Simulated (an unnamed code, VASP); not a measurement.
**In in VASP and in the unnamed code**

```xyz
4
Lattice="2.9398 0.0000 0.0000 -1.4699 2.5459 0.0000 0.0000 0.0000 9.4638" Properties=species:S:1:pos:R:3 pbc="T T T"
In    0.0000    0.0000    0.0000
In    0.0000    1.6973    2.3659
In    0.0000    0.0000    4.7319
In    1.4699    0.8486    7.0978
```

Alike in both runs: task relaxation of cell and atoms; functional PBE; k mesh 6 × 6 × 2; occupations gaussian, width 0.1 eV; no spin polarisation.

```csv
,VASP,unnamed code
version,VASP 6.6.1,unnamed code
potentials or method,"VASP PAW PBE potentials, release 64 (In_d), cutoff 500 eV","scalar-relativistic, plane waves, PAW"
valence electrons in the cell,52,52
```

The unnamed code gave:

| Item | Value |
| --- | --- |
| gap on the k mesh at the Fermi level, each at its own relaxed structure (eV) | none |
| relaxed volume (Å³/atom) | 27.20 |
| relaxed cell length with the largest relative difference (Å) | 11.169 |

Which values does VASP return?

gap on the k mesh at the Fermi level, each at its own relaxed structure (eV): none; relaxed volume (Å³/atom): 27.06; relaxed cell length with the largest relative difference (Å): 11.119.

A gap of «none» marks a metal or a gap that the smearing closes.

The k mesh is coarse, so the values compare programs but aren't converged. Noted on VASP's run: the volume moved by over 15 %.

Run times:

- unnamed code: 11 s of wall time on 1 thread of an Intel Xeon 6975P-C (Granite Rapids), started by `dft run input.yaml --threads 1 --pin off --max-ram 2560MiB --backend cpu --events-out ev --progress --plain --runs-dir out`.

Each time is that of a single run on a host shared with other jobs, which can slow it. The unnamed code's time covers its whole relaxation, of 9 steps. The unnamed code was a development build.
